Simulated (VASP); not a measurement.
Crystal: GaP2.

```
CELL_PARAMETERS angstrom
0.00000 2.96224 2.96224
2.96224 0.00000 2.96224
2.96224 2.96224 0.00000
ATOMIC_POSITIONS crystal
Ga 0.00000 0.00000 0.00000
P 0.25000 0.25000 0.25000
P 0.75000 0.75000 0.75000
```

The cell was generated, and may not be a known phase.

| Quantity | Value |
| --- | --- |
| Program | VASP 6.6.1 |
| Task | relaxation of cell and atoms |
| Functional | PBE |
| Potentials or basis | VASP PAW PBE potentials, release 64 (Ga_d, P) |
| Cutoff | 500 eV |
| k mesh | 6 × 6 × 6 |
| Occupations | gaussian, width 0.2 eV |
| Spin | no spin polarisation |

At the start: pressure 5.0 GPa; volume 17.33 Å³/atom.

How do energy, volume and symmetry change on relaxing?

Over 3 steps the energy falls by 15.7 meV/atom and the volume is 18.39 Å³/atom (+6.1 %); space group Fm-3m (No. 225, to 0.1 Å) before and after.

Step by step:
```tsv
step	energy change (eV)	largest force (eV/Å)	pressure (GPa)	volume (Å³)
1	0.0000	0.0000	4.98	51.99
2	-0.0434	0.0000	-1.18	56.14
3	-0.0470	0.0000	0.01	55.18
```

Final structure:
```xyz
3
Lattice="0.0000 3.0217 3.0217 3.0217 0.0000 3.0217 3.0217 3.0217 0.0000" Properties=species:S:1:pos:R:3 pbc="T T T"
Ga    0.0000    0.0000    0.0000
P     1.5109    1.5109    1.5109
P     4.5326    4.5326    4.5326
```

Caveat: an odd number of electrons without spin polarisation forces a metal; a magnetic or distorted state may lie lower.

Cost: the PBE cell relaxation behind this (3 atoms in its input) took 20 s of wall time on one MPI rank of Intel Xeon 8481C. The command was `mpirun -np 1 vasp_std > vasp.out`. The host was shared with other jobs, which can slow a run.
